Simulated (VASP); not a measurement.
Input of a VASP 6.6.1 run:

The input INCAR:

```
SYSTEM = Mg2Si
ALGO = Normal ; EDIFF = 1E-8
ENCUT = 520 ; GGA = PS
GGA_COMPAT = .False. ; ISIF = 2
ISMEAR = -1 ; LASPH = .True.
LCHARG = .False. ; LEFG = .True.
LREAL = .False. ; LWAVE = .False.
NBANDS = 11 ; NELM = 120
PREC = Accurate ; SIGMA = 0.05
```

The input KPOINTS:

```
k-points
0
Gamma
  9 9 9
  0 0 0
```

The input POSCAR:

```
Mg2Si
1.0
    0.0000000000      3.1630500000      3.1950000000
    3.1630500000      0.0000000000      3.1950000000
    3.1630500000      3.1630500000      0.0000000000
Mg Si
2 1
Direct
    0.2500000000      0.2500000000      0.2500000000
    0.7500000000      0.7500000000      0.7500000000
    0.0000000000      0.0000000000      0.0000000000
```

Potentials or basis: VASP PAW PBE potentials, release 64 (Mg, Si).

Run with:

```bash
$ cat potpaw_PBE.64/Mg/POTCAR potpaw_PBE.64/Si/POTCAR > POTCAR
$ mpirun -np 1 vasp_std > vasp.out
```

(1) Estimate the band gap on the k mesh.

(2) Predict the pressure.

## Answers

(1) 0.18 eV (least direct gap 1.81 eV).

(2) -0.6 GPa.

Caveat: the cell differs from its parent crystal (equal xx and yy strain of -1 %); semilocal functionals underestimate gaps, and a narrow one can read as zero; without QUAD_EFG the Cq values of the log hold for a quadrupole moment of 1 mb, not for the nuclei; the PAW data sets were made with another functional, which shifts forces and pressure a little.

Timing: the VASP run behind this (3 atoms in its input) needed 74 s of wall time on one MPI rank of AMD EPYC 7R43 (Zen 3). The host was shared, so the time is rough.
